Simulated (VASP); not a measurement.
**Mn: single point with PBE**

The system is Mn.

```
Mn
1.0
    -1.54833    1.54833    1.54833
     1.54833   -1.54833    1.54833
     1.54833    1.54833   -1.54833
Mn
1
Direct
  0.00000 0.00000 0.00000
```

| Quantity | Value |
| --- | --- |
| Program | VASP 6.6.1 |
| Task | single point |
| Functional | PBE |
| Potentials or basis | VASP PAW PBE potentials, release 64 (Mn_pv) |
| Cutoff | 500 eV |
| k mesh | 11 × 11 × 11 |
| Occupations | methfessel-paxton, width 0.0112 eV |
| Spin | no spin polarisation |
| Dipole correction | no |
| Further INCAR settings | ALGO = Normal; EDIFF = 1e-06; NBANDS = 12 |

The pressure is -43.1 GPa.

Levels at points of the mesh, in eV from the Fermi level:
| k point | band 4 | band 5 | band 6 | band 7 | band 8 | band 9 |
| --- | --- | --- | --- | --- | --- | --- |
| (0.00, 0.00, 0.00) | -7.07 | -1.05 | -1.05 | -1.05 | 0.20 | 0.20 |

It took 7.5 s on 1 thread of Intel Xeon 6975P-C (shared host), peak memory 0.12 GiB.

Caveat: the run has no spin polarisation. Spin polarisation is off, so any magnetic state and its effect on volume and gap are missing.
